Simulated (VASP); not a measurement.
Write the native input for VASP 6.6.1 that does the following.

```
Task                               : single point
Functional                         : HSE06
Potentials or basis                : VASP PAW PBE potentials, release 64 (Al, N, In_d)
Cutoff                             : 520 eV
k mesh                             : 4 × 4 × 2
Occupations                        : fermi-dirac, width 0.05 eV
Spin                               : no spin polarisation
Dipole correction                  : no
Grid for exact exchange (PRECFOCK) : Normal
Further INCAR settings             : ALGO = Normal; EDIFF = 1e-06; NBANDS = 21
Share of exact exchange            : 0.25
Screening parameter                : 0.2079 1/Å
```

The system is AlInN2.

```
Al N In
1.0
     3.11382    0.00000    0.00000
    -1.55691    2.69664    0.00000
     0.00000    0.00000    5.62326
Al N In
1 2 1
Direct
  0.66667 0.33333 0.43988
  0.33333 0.66667 0.32895
  0.66667 0.33333 0.76789
  0.33333 0.66667 0.94792
```

These files were run (other wordings do the same):

POSCAR

```
AlInN2
1.0
    3.1138160000      0.0000000000      0.0000000000
   -1.5569080000      2.6966440000      0.0000000000
    0.0000000000      0.0000000000      5.6232570000
Al N In
1 2 1
Direct
    0.6666670000      0.3333330000      0.4398780000
    0.3333330000      0.6666670000      0.3289520000
    0.6666670000      0.3333330000      0.7678910000
    0.3333330000      0.6666670000      0.9479210000
```

INCAR.step1

```
ALGO = Normal
EDIFF = 1E-5
ENCUT = 520
GGA = PE
GGA_COMPAT = False
ISIF = 2
ISMEAR = -1
LASPH = True
LCHARG = False
LREAL = False
LWAVE = True
NBANDS = 21
NELM = 120
PREC = Accurate
SIGMA = 0.05
```

INCAR.step2

```
ALGO = Normal
EDIFF = 1E-6
ENCUT = 520
GGA = PE
GGA_COMPAT = False
HFSCREEN = 0.2079
ISIF = 2
ISMEAR = -1
ISTART = 1
LASPH = True
LCHARG = False
LHFCALC = True
LREAL = False
LWAVE = False
NBANDS = 21
NELM = 120
PREC = Accurate
PRECFOCK = Normal
SIGMA = 0.05
```

KPOINTS

```
k-points
0
Gamma
  4 4 2
```

Potentials or basis: VASP PAW PBE potentials, release 64 (Al, N, In_d).

Run with:

```console
$ cat potpaw_PBE.64/Al/POTCAR potpaw_PBE.64/N/POTCAR potpaw_PBE.64/In_d/POTCAR > POTCAR
$ cp INCAR.step1 INCAR
$ mpirun -np 1 vasp_std > vasp.out
$ cp INCAR.step2 INCAR
$ mpirun -np 1 vasp_std > vasp.out
```

Results of the run:

```
Pressure               : 15.0 GPa
Largest force          : 0.229 eV/Å
Band gap on the k mesh : 1.67 eV
```

Caveat: the k points lie up to 0.58 Å⁻¹ apart; the PAW data sets were made with another functional, which shifts forces and pressure a little; spin-orbit coupling is left out, which moves the levels of the heavy elements.

Run time: 8.3 min on 1 thread of Intel Xeon 8481C, with other jobs on the host, peak memory 0.28 GiB.
